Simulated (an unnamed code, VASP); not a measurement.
**Two plane-wave programs on BeS**

```
CELL_PARAMETERS angstrom
0.00000 2.42213 2.43431
2.42213 0.00000 2.43431
2.42213 2.42213 0.00000
ATOMIC_POSITIONS crystal
Be 0.00000 0.00000 0.00000
S 0.25000 0.25000 0.25000
```

Change from the starting cell: biaxial_xy strain -0.5%.

Alike in both runs: task single point; functional HSE06; k mesh 6 × 6 × 6; no spin polarisation.

|  | VASP | unnamed code |
| --- | --- | --- |
| version | VASP 6.6.1 | unnamed code |
| potentials or method | VASP PAW PBE potentials, release 64 (Be, S) | plane waves, PAW |
| plane-wave cutoff (eV) | 520 | 420 |
| occupations | gaussian, width 0.01 eV | fixed |
| valence electrons in the cell | 8 | 8 |

VASP gave:

| Quantity | Value |
| --- | --- |
| gap on the k mesh at the Fermi level (eV) | 4.03 |
| pressure (GPa) | -0.1 |
| traceless stress, the component that is largest in VASP (GPa) | -0.35 |

Question: Estimate the unnamed code's values.

Answer: gap on the k mesh at the Fermi level (eV): 4.04; pressure (GPa): 0.1; traceless stress, the component that is largest in VASP (GPa): -0.35.

The unnamed code's warnings: stress exchange threshold loose, stress scf threshold loose.
